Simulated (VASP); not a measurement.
# Cl in VASP: further runs

Runs on Cl. Level: PBE+D3(BJ). Tasks: single point, molecular dynamics.

All numbers are computed with VASP 6.6.1; they aren't measurements. Logs are shortened: lines on timing, memory, paths and dates and some standing lists are left out, and cuts for length are marked.

**1. The cell of the first run**

The cell holds a disordered packing, 16 atoms: a = 8.434 Å, b = 8.434 Å, c = 8.434 Å, α = 90.00°, β = 90.00°, γ = 90.00°.

**2. Single point, PBE+D3(BJ)**

Contents of INCAR:

```
ALGO = Normal ; EDIFF = 1E-6
ENCUT = 400 ; GGA = PE
GGA_COMPAT = False ; ISIF = 2
ISMEAR = -1 ; IVDW = 12
LASPH = True ; LCHARG = False
LREAL = False ; LWAVE = False
NBANDS = 70 ; NELM = 120
PREC = Accurate ; SIGMA = 0.02
```

Contents of KPOINTS:

```
k-points
0
Gamma
  1 1 1
```

Contents of POSCAR:

```
Cl
1.0
    8.4343270000      0.0000000000      0.0000000000
    0.0000000000      8.4343270000      0.0000000000
    0.0000000000      0.0000000000      8.4343270000
Cl
16
Direct
    0.6868479252      4.0485980683     -0.8431852358
  -39.1570424054    -22.4048225780     51.5744409720
   -1.9069097036     -0.9994632648     -3.5754957094
    6.4092724885      7.1505290226     -0.4769556599
    0.6341466249     -0.6857927135      3.6025755226
    0.2717584936     -1.2117979301     -1.8745538322
  -11.1165241756    -10.0637905075      6.3743319414
   18.3563667854    -32.0342097241     -0.4305263479
   51.2622168906     21.3248549647    -42.9119478057
   -0.1770384288      2.5155296919     -2.0135335042
    8.8937742158     -3.9646672461     -1.0316531479
  -29.0914734513     41.5035248218      5.8719089265
   -7.0773163051    -10.0367936885     21.2828006313
    2.1520033549      7.3923859011    -30.5686156109
    0.3476507373     -0.3480301392      3.1385906665
    8.3943627037      5.1911314323     -0.0290479608
```

Potentials or basis: VASP PAW PBE potentials, release 64 (Cl).

Launch:

```bash
> cat potpaw_PBE.64/Cl/POTCAR > POTCAR
> mpirun -np 1 vasp_gam > vasp.out
```

OUTCAR:

```text
EDIFF = 1E-6
   ENCUT = 400
   GGA = PE
   ISIF = 2
   ISMEAR = -1
   IVDW = 12
   LASPH = True
   LREAL = False
   NELM = 120
   PREC = Accurate
 IVDW          = 12

 ion  position               nearest neighbor table
   1  0.687  0.049  0.157-  11 2.36  13 2.37   7 2.65
   2  0.843  0.595  0.574-
   3  0.093  0.001  0.425-  13 1.90   7 1.90   8 2.55
   4  0.409  0.151  0.523-   8 1.67   5 2.44
   5  0.634  0.314  0.603-   4 2.44
   6  0.272  0.788  0.125-  15 1.32
   7  0.883  0.936  0.374-  13 0.87   3 1.90   1 2.65
   8  0.356  0.966  0.569-   4 1.67   3 2.55
   9  0.262  0.325  0.088-  16 1.87
  10  0.823  0.516  0.986-  12 1.21
  11  0.894  0.035  0.968-   1 2.36
  12  0.909  0.504  0.872-  10 1.21
  13  0.923  0.963  0.283-   7 0.87   3 1.90   1 2.37
  14  0.152  0.392  0.431-
  15  0.348  0.652  0.139-   6 1.32
  16  0.394  0.191  0.971-   9 1.87

 -----------------------------------------------------------------------------
|                                                                             |
|           W    W    AA    RRRRR   N    N  II  N    N   GGGG   !!!           |
|           W    W   A  A   R    R  NN   N  II  NN   N  G    G  !!!           |
|           W    W  A    A  R    R  N N  N  II  N N  N  G       !!!           |
|           W WW W  AAAAAA  RRRRR   N  N N  II  N  N N  G  GGG   !            |
|           WW  WW  A    A  R   R   N   NN  II  N   NN  G    G                |
|           W    W  A    A  R    R  N    N  II  N    N   GGGG   !!!           |
|                                                                             |
|     The distance between some ions is very small. Please check the          |
|     nearest-neighbor list in the OUTCAR file.                               |
|     I HOPE YOU KNOW WHAT YOU ARE DOING!                                     |
|                                                                             |
 -----------------------------------------------------------------------------

  LATTYP: Found a simple cubic cell.
 ALAT       =     8.4343270000

  Lattice vectors:

 A1 = (   8.4343270000,   0.0000000000,   0.0000000000)
 A2 = (   0.0000000000,   8.4343270000,   0.0000000000)
 A3 = (   0.0000000000,   0.0000000000,   8.4343270000)

Analysis of symmetry for initial positions (statically):
=====================================================================
 Subroutine PRICEL returns:
 Original cell was already a primitive cell.

 Routine SETGRP: Setting up the symmetry group for a
 simple cubic supercell.

[... 129 lines left out ...]
   ISYM   =      2    0-nonsym 1-usesym 2-fastsym
   POTIM  = 0.5000    time-step for ionic-motion
   TEBEG  =    0.0;   TEEND  =   0.0 temperature during run
   PSTRESS=    0.0 pullay stress
   NELECT =     112.0000    total number of electrons
   NUPDOWN=      -1.0000    fix difference up-down
   EMIN   =  10.00;   EMAX   =-10.00  energy-range for DOS
   EFERMI =   0.00;   METHOD = LEGACY
   ISMEAR =    -1;   SIGMA  =   0.02  broadening in eV -4-tet -1-fermi 0-gaus
   EFERMI_NEDOS =   21; number of points for ismear=-14 and -15
   IALGO  =     38    algorithm
   IMIX   =      4    mixing-type and parameters
     AMIX     =   0.40;   BMIX     =  1.00
     AMIX_MAG =   1.60;   BMIX_MAG =  1.00
  volume/ion in A,a.u.               =      37.50       253.06
  Fermi-wavevector in a.u.,A,eV,Ry     =   0.935615  1.768056 11.910200  0.875375
  Thomas-Fermi vector in A             =   2.062540
   LORBIT       =      0    0 simple, 1 ext, 2 COOP (PROOUT), +10 PAW based schemes
   GGA     = PE    functional components
   LHFCALC =     F    Hartree Fock is set to
   AEXX    =    0.0000 exact exchange contribution
   IVDW    =    12    specifies the selected vdW correction
   LEPSILON=     F    determine dielectric tensor
   LRPA    =     F    only Hartree local field effects (RPA)
 non-spin polarized calculation
  energy-cutoff  :      400.00
  volume of cell :      600.00
 maximum number of plane-waves:      5510
 NGX is ok and might be reduce to    54

 number of electron     111.9999995 magnetization

 Free energy of the ion-electron system (eV)
  ---------------------------------------------------
  ext. energy  EPLUGINS =         0.00000000
  ---------------------------------------------------
  free energy    TOTEN  =       177.10058452 eV

  energy without entropy =      177.15027443  energy(sigma->0) =      177.12542948

 E-fermi :  -0.5443     XC(G=0):  -6.2738

 val. band max:       -0.5655710862   @ k =   0.0000   0.0000   0.0000
 cond. band min:      -0.5247516258   @ k =   0.0000   0.0000   0.0000
 fundamental gap:      0.0408194604
 Fermi energy:        -0.5442904176

 k-point     1 :       0.0000    0.0000    0.0000
  band No.  band energies     occupation
      1     -28.6490      2.00000
      2     -27.0129      2.00000
      3     -26.1521      2.00000
      4     -22.7048      2.00000
      5     -22.2360      2.00000
      6     -20.7088      2.00000
[... 60 lines left out ...]
     67       4.8410      0.00000
     68       5.0993      0.00000
 [bands above 68 left out]

------------------------ aborting loop because EDIFF is reached ----------------------------------------

 Edisp (eV)   -1.76918

 E8    (eV) :    -0.5769

  FORCE on cell =-STRESS in cart. coord.  units (eV):
  Direction    XX          YY          ZZ          XY          YZ          ZX
  --------------------------------------------------------------------------------------
  -------------------------------------------------------------------------------------
  Total     208.31704   147.76410   614.39616    14.69029  -140.41196  -281.07819
  in kB     556.26800   394.57378  1640.61913    39.22741  -374.94137  -750.56175
  external pressure =      863.82 kB  Pullay stress =        0.00 kB

 VOLUME and BASIS-vectors are now :
 -----------------------------------------------------------------------------
  energy-cutoff  :      400.00
  volume of cell :      600.00
      direct lattice vectors                 reciprocal lattice vectors
     8.434327000  0.000000000  0.000000000     0.118563105  0.000000000  0.000000000
     0.000000000  8.434327000  0.000000000     0.000000000  0.118563105  0.000000000
     0.000000000  0.000000000  8.434327000     0.000000000  0.000000000  0.118563105

 POSITION                                       TOTAL-FORCE (eV/Angst)
 -----------------------------------------------------------------------------------
      5.79310      0.40989      1.32263        -0.877573      0.194054      0.646523
      7.10978      5.01992      4.84502        -0.348602      0.076286     -0.400377
      0.78515      0.00453      3.58041        10.707815      3.819948      5.075097
      3.45194      1.26961      4.41153         3.126789     11.988956     -2.924285
      5.34860      2.65013      5.08232         0.739754      0.682820     -0.023220
      2.29210      6.64795      1.05805       -40.414718     72.744803     -6.894048
[... 8 lines left out ...]
      2.93220      5.49893      1.16892        40.560018    -72.043194      7.118465
      3.32618      1.61206      8.18933         1.853006     -1.986288     -2.302855
 -----------------------------------------------------------------------------------
    total drift:                                0.001546      0.002210     -0.004589

  FREE ENERGIE OF THE ION-ELECTRON SYSTEM (eV)
  ---------------------------------------------------
  free  energy   TOTEN  =       175.3314012119 eV

  energy  without entropy=      175.3810911174  energy(sigma->0) =      175.35624616
```

Wall time 63 s (1 thread of Intel Xeon (Emerald Rapids), shared host); peak memory 0.39 GiB.

Results:

```yaml
Free_energy: 175.3314 eV
Pressure: 86.4 GPa
Largest_force: 716.090 eV/Å
Dispersion_energy_per_atom: -0.111 eV
```

Forces on the atoms (eV/Å):
```
Cl    -0.878    0.194    0.647
Cl    -0.349    0.076   -0.400
Cl    10.708    3.820    5.075
Cl     3.127   11.989   -2.924
Cl     0.740    0.683   -0.023
Cl   -40.415   72.745   -6.894
Cl  -278.713 -189.665  631.768
Cl    -1.829  -12.418    3.944
Cl    -2.128    1.303    2.005
Cl   -87.418   12.306  116.581
Cl     0.674    0.005   -1.868
Cl    87.651  -12.585 -116.432
Cl   266.418  185.429 -636.186
Cl    -0.002    0.147   -0.107
Cl    40.560  -72.043    7.118
Cl     1.853   -1.986   -2.303
```

Caveat: the k points lie up to 0.74 Å⁻¹ apart; atoms lie so close that the PAW spheres overlap strongly, which falsifies energies and pressures.

**3. Molecular dynamics, PBE+D3(BJ)**

Contents of INCAR:

```
SYSTEM = Cl
PREC = Accurate ; ENCUT = 520
EDIFF = 1E-5 ; ISMEAR = -1
SIGMA = 0.02 ; LREAL = Auto
LASPH = .True. ; NELM = 100
ALGO = Normal ; ISIF = 2
LWAVE = .False. ; LCHARG = .True.
GGA = PE ; IVDW = 12
IBRION = 0 ; NSW = 40
POTIM = 12.0 ; TEBEG = 350.0
TEEND = 350.0 ; ISYM = 0
NELMIN = 4 ; RANDOM_SEED = 204482 0 0
MDALGO = 1 ; ANDERSEN_PROB = 0.0
```

Contents of KPOINTS:

```
regular mesh
0
Gamma
  1 1 1
  0 0 0
```

Contents of POSCAR:

```
Cl
1.0
    8.4343270000      0.0000000000      0.0000000000
    0.0000000000      8.4343270000      0.0000000000
    0.0000000000      0.0000000000      8.4343270000
Cl
16
Direct
    0.3751052900      0.0379612000      0.7462825700
    0.3593193200      0.2793728200      0.7505154500
    0.9225939100      0.9376655900      0.8411765700
    0.6786556200      0.9284374500      0.8388288900
    0.9190294300      0.4428687600      0.6951641900
    0.9120830700      0.4338939300      0.4543817100
    0.6537101200     -0.0162267500      0.4540603300
    0.7171915100     -0.0445921200      0.2304799000
    0.1680063200      0.8218151700      0.4599012300
    0.1544991800      0.7979170300      0.2222163300
    0.9360382000      0.4075121000      0.0932218000
    0.6891819400      0.3695161900      0.0767096300
    0.3586444300      0.7083813300      0.9666309900
    0.3292118900      0.6849239000      0.7203122000
    0.3493724300      0.2884246300      0.1464719100
    0.3594400100      0.2993155200      0.3927829700
```

Potentials or basis: VASP PAW PBE potentials, release 64 (Cl).

Launch:

```bash
> cat potpaw_PBE.64/Cl/POTCAR > POTCAR
> mpirun -np 1 vasp_gam > vasp.out
```

Run time: 13 min. Hardware: 1 thread of AMD EPYC 9R45 (Zen 5), shared host; peak memory 0.61 GiB.

Results (log left out):

* Dispersion energy per atom: -0.109 eV

The path:
```tsv
step	potential energy change (eV)	largest force (eV/Å)	pressure (GPa)	volume (Å³)	temperature (K)
1	0.0000	1.0572	-1.40	600.00	350
2	0.0360	1.6993	-1.24	600.00	330
3	0.1455	1.7846	-0.75	600.00	295
4	-0.0791	0.7546	-0.79	600.00	378
5	0.0025	1.9209	-0.81	600.00	354
6	0.1225	1.2563	-1.07	600.00	297
7	0.0987	1.1306	-1.48	600.00	305
8	0.0497	1.1707	-1.39	600.00	325
9	0.1019	1.6042	-0.65	600.00	306
10	0.0397	1.5547	-0.21	600.00	336
11	-0.0965	0.9957	-0.59	600.00	392
12	0.0031	1.2688	-1.23	600.00	359
13	-0.0110	1.2548	-1.83	600.00	364
14	-0.1243	1.0308	-1.79	600.00	412
15	-0.0591	1.5694	-0.93	600.00	386
16	-0.0687	1.3437	-0.40	600.00	393
17	-0.1483	0.7492	-0.73	600.00	418
18	0.0731	1.1000	-1.19	600.00	325
19	0.1321	1.1365	-1.64	600.00	289
20	0.1247	1.1833	-1.43	600.00	284
21	0.2576	1.4537	-0.49	600.00	228
22	0.1950	1.2547	-0.05	600.00	251
23	0.1159	1.4848	-0.42	600.00	290
24	0.1438	1.2846	-1.15	600.00	285
25	0.0467	1.0472	-1.80	600.00	331
26	-0.0489	1.1347	-1.64	600.00	374
27	0.0095	1.4106	-0.77	600.00	356
28	-0.0661	1.2795	-0.43	600.00	385
29	-0.0855	1.2362	-0.82	600.00	393
30	0.0563	1.2172	-1.34	600.00	332
31	0.0661	1.1431	-1.60	600.00	325
32	-0.0052	0.9622	-1.20	600.00	351
33	0.1105	1.3976	-0.40	600.00	304
34	0.0686	1.4459	-0.48	600.00	326
35	-0.0944	0.9328	-1.39	600.00	394
36	0.0116	1.2577	-1.85	600.00	358
37	-0.0444	1.0660	-1.81	600.00	384
38	-0.1727	1.0131	-1.23	600.00	433
39	-0.0096	1.5535	-0.44	600.00	372
40	-0.0662	1.2909	-0.76	600.00	388
```

Caveat: the k points lie up to 0.74 Å⁻¹ apart.
